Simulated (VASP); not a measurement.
Crystal: ZrN.

```
CELL_PARAMETERS angstrom
0.00000 2.30000 2.30000
2.30000 0.00000 2.30000
2.30000 2.30000 0.00000
ATOMIC_POSITIONS crystal
Zr 0.50000 0.50000 0.50000
N 0.00000 0.00000 0.00000
```

Base run:

| Quantity | Value |
| --- | --- |
| Program | VASP 6.6.1 |
| Functional | PBE |
| Potentials or basis | VASP PAW PBE potentials, release 64 (Zr_sv, N) |
| Cutoff | 600 eV |
| k mesh | 11 × 11 × 11 |
| Occupations | methfessel-paxton, width 0.05 eV |
| Spin | no spin polarisation |

Its results: band gap on the k mesh zero (an odd number of electrons rules out a gap without spin polarisation); pressure -0.7 GPa.

**Question.** After a change of settings the same cell gave: band gap on the k mesh zero (an odd number of electrons rules out a gap without spin polarisation); pressure -2.0 GPa. Which change was it?
A. functional from PBE to BLYP
B. functional from PBE to r2SCAN; cutoff from 600 eV to 660 eV
C. functional from PBE to RPBE
D. functional from PBE to LDA; potentials or basis from VASP PAW PBE potentials, release 64 (Zr_sv, N) to VASP PAW LDA potentials, release 64 (Zr_sv, N)

**Answer.** B.

Caveats: an odd number of electrons without spin polarisation forces a metal; a magnetic or distorted state may lie lower; the PAW data sets were made with another functional, which shifts forces and pressure a little (at least some runs).

Wall-clock times with 2 atoms in the input: LDA single point, 17 s; PBE single point, 23 s; RPBE single point, 24 s; BLYP single point, 28 s; r2SCAN single point, 78 s. They ran on one MPI rank of Intel Xeon 8259CL. Launch command: `mpirun -np 1 vasp_std > vasp.out`. This isn't a like-for-like benchmark. The hosts were shared with other jobs, which can slow a run.
